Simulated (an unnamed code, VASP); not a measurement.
One calculation of Ta3Si2, two programs

Contents of INCAR:

```
PREC     = Accurate       # precision mode
ENCUT    = 520            # plane-wave cutoff, eV
EDIFF    = 1E-6           # SCF threshold, eV
ISMEAR   = 0              # smearing method
SIGMA    = 0.1            # smearing width, eV
LREAL    = F              # projectors in reciprocal space
LASPH    = T              # aspherical terms in the spheres
NELM     = 80             # most SCF steps
ALGO     = Fast           # electronic algorithm
ISIF     = 2              # what is computed and relaxed
LWAVE    = F              # write WAVECAR
LCHARG   = F              # write CHGCAR
GGA      = PE             # functional
NBANDS   = 28             # bands
```

File KPOINTS:

```
Automatic mesh
0
Gamma
  6 6 6
```

File POSCAR:

```
Ta3Si2
1.0
    1.7146575883      0.9899580201      7.9483076914
   -1.7146575883      0.9899580201      7.9483076914
    0.0000000000     -1.9799160403      7.9483076914
Ta Si
3 2
Direct
    0.0000000000      0.0000000000      0.0000000000
    0.2095000000      0.2095000000      0.2095000000
    0.7905000000      0.7905000000      0.7905000000
    0.4000000000      0.4000000000      0.4000000000
    0.6000000000      0.6000000000      0.6000000000
```

Input for the unnamed code:

```yaml
crystal:
  lattice:
    - [1.7146575883, 0.9899580201, 7.9483076914]
    - [-1.7146575883, 0.9899580201, 7.9483076914]
    - [0.0, -1.9799160403, 7.9483076914]
  atoms:
    - { symbol: Ta, position: [0.0, 0.0, 0.0] }
    - { symbol: Ta, position: [0.2095, 0.2095, 0.2095] }
    - { symbol: Ta, position: [0.7905, 0.7905, 0.7905] }
    - { symbol: Si, position: [0.4, 0.4, 0.4] }
    - { symbol: Si, position: [0.6, 0.6, 0.6] }
basis:
  ecutwfc: 420
kpoints:
  mp_grid: { grid: [6, 6, 6] }
hamiltonian:
  xc: pbe
scf:
  occupations: { method: gaussian, width: 0.1 }
  lower_state_search: "off"
output:
  forces: true
  stress: true
  eigenvalues: true
```

Alike in both runs: task single point; functional PBE; k mesh 6 × 6 × 6; occupations gaussian, width 0.1 eV; no spin polarisation.

|  | VASP | unnamed code |
| --- | --- | --- |
| version | VASP 6.6.1 | unnamed code |
| potentials or method | VASP PAW PBE potentials, release 64 (Ta_pv, Si) | scalar-relativistic, plane waves, PAW |
| plane-wave cutoff (eV) | 520 | 420 |
| valence electrons in the cell | 41 | 47 |

|  | VASP | unnamed code | unnamed code less VASP |
| --- | --- | --- | --- |
| gap on the k mesh at the Fermi level (eV) | none | none | - |
| pressure (GPa) | 17.0 | 16.7 | -0.23 |
| traceless stress, the component that is largest in VASP (GPa) | 2.01 | 2.06 | +0.046 |
| rms of the force components (eV/Å) | 0.831 | 0.825 | -0.0057 |

Atom by atom the forces differ by 0.008 eV/Å (rms over components). A gap of «none» marks a metal or a gap that the smearing closes. The functional is the same, so the differences come from potentials, cutoffs and numerics. VASP's potentials hold 41 valence electrons a cell and the unnamed code's 47, so a difference there can come from the potentials and not from the codes.

Spin-orbit coupling is off throughout.
